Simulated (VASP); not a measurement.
Input of a VASP 6.6.1 run:

The input INCAR:

```
  ALGO = Normal
  EDIFF = 1E-6
  ENCUT = 400
  GGA = PE
  GGA_COMPAT = False
  ISIF = 2
  ISMEAR = 0
  LASPH = True
  LCHARG = False
  LREAL = False
  LWAVE = False
  NBANDS = 80
  NELM = 120
  PREC = Accurate
  SIGMA = 0.1
```

Contents of KPOINTS:

```
k-points
0
Gamma
  3 3 2
```

Contents of POSCAR:

```
Bi4Au7
1.0
   -4.0704100000      0.0808700000      4.0332270000
    4.0946320000      0.0464820000      4.0574500000
   -0.0343880000      8.1141570000      0.1273530000
Bi Au
4 7
Direct
    0.9780768004      0.9967294784     -0.0038144505
    0.4982876295      0.5125087333      0.4956877281
    0.0079846515      0.4813977482      0.2731132699
    0.4876478477      0.9714691670      0.7481406989
    0.0083652402      0.2723626639      0.6165790903
    0.5063113926      0.7531638965      0.1399917494
    0.2280001111      0.4830860289      0.8385070472
    0.7727826357      0.9639185916      0.3932983062
    0.2133998229      0.9946936792      0.3684656342
    0.0071168405      0.7613234110      0.6204996559
    0.4867454315      0.2456262212      0.1130485519
```

Potentials or basis: VASP PAW PBE potentials, release 64 (Bi_d, Au).

Run with:

```bash
$ cat potpaw_PBE.64/Bi_d/POTCAR potpaw_PBE.64/Au/POTCAR > POTCAR
$ mpirun -np 1 vasp_std > vasp.out
```

Q: Predict the band gap on the k mesh.

A: Zero (an odd number of electrons rules out a gap without spin polarisation).

Q: Estimate the largest force.

A: 3.376 eV/Å.

Q: Estimate the pressure.

A: 0.8 GPa.

Forces on the atoms (eV/Å):
```
Bi   0.234  0.016 -0.086
Bi  -0.198 -0.045 -0.039
Bi  -0.204 -0.798  0.003
Bi  -0.090  0.201  0.268
Au   0.062 -0.683 -1.447
Au  -0.229 -0.492 -0.346
Au  -0.430  2.174  1.190
Au   2.780 -1.045 -1.606
Au  -1.601 -1.021  2.292
Au  -0.476  1.782 -0.446
Au   0.151 -0.087  0.218
```

Caveat: the k points lie up to 0.39 Å⁻¹ apart, too coarse for converged energies and pressures of a metal; spin-orbit coupling is left out, which moves the levels of the heavy elements.

Time and hardware: the PBE single point behind this (11 atoms in its input) took 4 min of wall time on one MPI rank of Intel Xeon 8259CL. The host was shared, so the time is rough.
